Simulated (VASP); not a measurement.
# P (Cmce) in VASP: settings compared, part 2 of 2

VASP 6.6.1. The steps go on from the part before.

### Step 5. Single point, PBEsol+D3(BJ)

This run uses another cell than the first one, of 19.23 Å³/atom.

INCAR reads:

```
  PREC = Accurate
  ENCUT = 520
  EDIFF = 1E-7
  ISMEAR = -1
  SIGMA = 0.05
  LREAL = F
  LASPH = T
  NELM = 80
  ALGO = Normal
  ISIF = 2
  LWAVE = F
  LCHARG = F
  GGA = PS
  IVDW = 12
  NBANDS = 18
```

KPOINTS reads:

```
Automatic mesh
0
Gamma
  8 8 6
```

POSCAR reads:

```
P
1.0
    1.6141062751     -5.3534750391      0.0000000000
    1.6141062751      5.3534750391      0.0000000000
    0.0000000000      0.0000000000      4.4508823070
P
4
Direct
    0.9041431300      0.0958568700      0.5888151700
    0.0958568700      0.9041431300      0.4111848300
    0.5958568700      0.4041431300      0.0888151700
    0.4041431300      0.5958568700      0.9111848300
```

Potentials or basis: VASP PAW PBE potentials, release 64 (P).

Launch:

```console
> cat potpaw_PBE.64/P/POTCAR > POTCAR
> mpirun -np 1 vasp_std > vasp.out
```

OUTCAR:

```text
PREC = Accurate
   ENCUT = 520
   EDIFF = 1E-7
   ISMEAR = -1
   LREAL = F
   LASPH = T
   NELM = 80
   ISIF = 2
   GGA = PS
   IVDW = 12
 IVDW          = 12

 ion  position               nearest neighbor table
   1  0.904  0.096  0.589-   4 2.16   4 2.16   2 2.20
   2  0.096  0.904  0.411-   3 2.16   3 2.16   1 2.20
   3  0.596  0.404  0.089-   2 2.16   2 2.16   4 2.20
   4  0.404  0.596  0.911-   1 2.16   1 2.16   3 2.20

  LATTYP: Found a base centered orthorhombic cell.
 ALAT       =     3.2282125502
[... 707 lines left out ...]

  FORCE on cell =-STRESS in cart. coord.  units (eV):
  Direction    XX          YY          ZZ          XY          YZ          ZX
  --------------------------------------------------------------------------------------
  -------------------------------------------------------------------------------------
  Total       1.44043     0.57257     0.89474     0.00000     0.00000     0.00000
  in kB      30.00251    11.92609    18.63653     0.00000     0.00000     0.00000
  external pressure =       20.19 kB  Pullay stress =        0.00 kB

 VOLUME and BASIS-vectors are now :
 -----------------------------------------------------------------------------
  energy-cutoff  :      520.00
  volume of cell :       76.92
      direct lattice vectors                 reciprocal lattice vectors
     1.614106275 -5.353475039  0.000000000     0.309768946 -0.093397279  0.000000000
     1.614106275  5.353475039  0.000000000     0.309768946  0.093397279  0.000000000
     0.000000000  0.000000000  4.450882307     0.000000000  0.000000000  0.224674555

 POSITION                                       TOTAL-FORCE (eV/Angst)
 -----------------------------------------------------------------------------------
      1.61411     -4.32714      2.62075         0.000000      0.563590     -0.630151
      1.61411      4.32714      1.83014         0.000000     -0.563590      0.630151
      1.61411     -1.02633      0.39531         0.000000     -0.563590     -0.630151
      1.61411      1.02633      4.05558         0.000000      0.563590      0.630151
 -----------------------------------------------------------------------------------
    total drift:                               -0.000000     -0.000000      0.000000

  FREE ENERGIE OF THE ION-ELECTRON SYSTEM (eV)
  ---------------------------------------------------
  free  energy   TOTEN  =       -24.0828560477 eV

  energy  without entropy=      -24.0819300252  energy(sigma->0) =      -24.08239304
```

It took 94 s on 1 thread of Intel Xeon Platinum 8375C at 2.90GHz (Ice Lake), shared host; peak memory 0.27 GiB.

What came out:

* Free energy: -24.0829 eV
* Pressure: 2.0 GPa
* Largest force: 0.845 eV/Å
* Band gap on the k mesh: 0.05 eV
* Dispersion energy per atom: -0.292 eV

Forces on the atoms (eV/Å):
```
P    0.000  0.564 -0.630
P    0.000 -0.564  0.630
P    0.000 -0.564 -0.630
P    0.000  0.564  0.630
```

Caveat: the PAW data sets were made with another functional, which shifts forces and pressure a little. A k mesh can miss the band edges.

### Step 6. Single point, revPBE

This run uses another cell than the first one, of 19.23 Å³/atom.

INCAR reads:

```
SYSTEM = P
ALGO = Normal
EDIFF = 1E-7
ENCUT = 520
GGA = RE
ISIF = 2
ISMEAR = -1
LASPH = .True.
LCHARG = .True.
LELF = .True.
LREAL = .False.
LVHAR = .True.
LWAVE = .False.
NBANDS = 18
NELM = 100
PREC = Accurate
SIGMA = 0.05
```

KPOINTS reads:

```
k-points
0
Gamma
  8 8 6
  0 0 0
```

POSCAR is that of step 5.

Potentials or basis: VASP PAW PBE potentials, release 64 (P).

Launch:

```console
> cat potpaw_PBE.64/P/POTCAR > POTCAR
> mpirun -np 1 vasp_std > vasp.out
```

Run time: 1.9 min. Hardware: 1 thread of Intel Xeon Platinum 8375C at 2.90GHz (Ice Lake), shared host; peak memory 0.26 GiB.

Results (log left out):

- Free energy: -20.1768 eV
- Pressure: 8.4 GPa
- Largest force: 0.856 eV/Å
- Band gap on the k mesh: 0.07 eV

Forces on the atoms (eV/Å):
```
P    0.000  0.570 -0.638
P    0.000 -0.570  0.638
P    0.000 -0.570 -0.638
P    0.000  0.570  0.638
```

Stress tensor (GPa, compression positive):
```
9.64 0.00 0.00
0.00 7.16 0.00
0.00 0.00 8.26
```

Levels at points of the mesh, in eV from the valence-band top:
| k point | band 7 | band 8 | band 9 | band 10 | band 11 | band 12 | band 13 | band 14 |
| --- | --- | --- | --- | --- | --- | --- | --- | --- |
| (0.00, 0.00, 0.00) | -4.26 | -2.97 | -2.66 | -1.32 | 0.51 | 0.98 | 2.02 | 2.97 |
| (0.50, 0.00, 0.00) | -3.57 | -3.57 | -2.78 | -2.78 | 0.66 | 0.66 | 1.42 | 1.42 |
| (0.50, 0.50, 0.00) | -4.36 | -2.49 | -1.69 | 0.00 | 0.07 | 0.77 | 2.31 | 2.85 |
| (0.00, 0.00, 0.50) | -3.42 | -3.42 | -1.72 | -1.72 | 1.61 | 1.61 | 2.98 | 2.98 |
| (0.50, 0.00, 0.50) | -5.54 | -5.54 | -1.90 | -1.90 | 1.64 | 1.64 | 3.55 | 3.55 |
| (0.50, 0.50, 0.50) | -2.91 | -2.91 | -2.01 | -2.01 | 1.48 | 1.48 | 2.75 | 2.75 |

Caveat: the cell stands under pressure; the PAW data sets were made with another functional, which shifts forces and pressure a little. A k mesh can miss the band edges.

### Step 7. Summary

```tsv
level	spin	cell	k mesh	smearing	grid for exact exchange (PRECFOCK)	share of exact exchange	gap on the mesh (eV)	pressure (GPa)	largest force (eV/Å)
PBEsol	collinear	a = 5.670, b = 5.670, c = 4.513 Å, angles 90.0, 90.0, 146.4°, 4 atoms, atomic positions A	8 × 8 × 6	gaussian 0.1 eV	-	-	0.01	0.9	0.44
HF	off	a = 7.196, b = 7.196, c = 4.769 Å, angles 90.0, 90.0, 153.0°, 4 atoms, atomic positions B	4 × 4 × 3	fermi-dirac 0.05 eV	Normal	1	7.20	-1.1	0.17
PBE	off	a = 5.708, b = 5.708, c = 4.544 Å, angles 90.0, 90.0, 146.4°, 4 atoms, atomic positions A	3 × 3 × 2	fermi-dirac 0.05 eV	-	-	0.67	2.1	0.35
PBEsol+D3(BJ)	off	a = 5.592, b = 5.592, c = 4.451 Å, angles 90.0, 90.0, 146.4°, 4 atoms, atomic positions A	8 × 8 × 6	fermi-dirac 0.05 eV	-	-	0.05	2.0	0.85
revPBE	off	a = 5.592, b = 5.592, c = 4.451 Å, angles 90.0, 90.0, 146.4°, 4 atoms, atomic positions A	8 × 8 × 6	fermi-dirac 0.05 eV	-	-	0.07	8.4	0.86
```

Alike in all rows: task single point; potentials or basis VASP PAW PBE potentials, release 64 (P); cutoff (eV) 520.

Caveats: some runs use coarse meshes; the PAW data sets were made with another functional, which shifts forces and pressure a little (at least some runs); the cell stands under pressure (at least some runs).

Absolute energies hang on the potentials; compare differences alone.
